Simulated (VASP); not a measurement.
SnO2: single point with revPBE+D3(BJ)

SnO2:

```
CELL_PARAMETERS angstrom
0.00000 2.55561 2.55561
2.55561 0.00000 2.55561
2.55561 2.55561 0.00000
ATOMIC_POSITIONS crystal
Sn 0.00000 0.00000 0.00000
O 0.75000 0.75000 0.75000
O 0.25000 0.25000 0.25000
```

```json
{
 "Program": "VASP 6.6.1",
 "Task": "single point",
 "Functional": "revPBE",
 "Dispersion": "D3(BJ)",
 "Potentials or basis": "VASP PAW PBE potentials, release 64 (Sn_d, O)",
 "Cutoff": "520 eV",
 "k mesh": "9 × 9 × 9",
 "Occupations": "fermi-dirac, width 0.05 eV",
 "Spin": "no spin polarisation"
}
```

```
Pressure                   : 0.6 GPa
Dispersion energy per atom : -0.459 eV
```

Levels at points of the mesh, in eV from the Fermi level:
```csv
k point,band 9,band 10,band 11,band 12,band 13,band 14,band 15,band 16,band 17,band 18
"(0.00, 0.00, 0.00)",-2.99,-2.99,-1.48,-1.48,-1.48,-0.06,6.99,6.99,6.99,13.47
```

Wall time 24 s on 1 thread of Intel(R) Xeon(R) Platinum 8375C CPU @ 2.90GHz (Ice Lake), with other jobs on the host, peak memory 0.18 GiB.

Caveat: the PAW data sets were made with another functional, which shifts forces and pressure a little; spin-orbit coupling is left out, which moves the levels of the heavy elements; pairwise dispersion overbinds metals, which lowers pressure and volume.
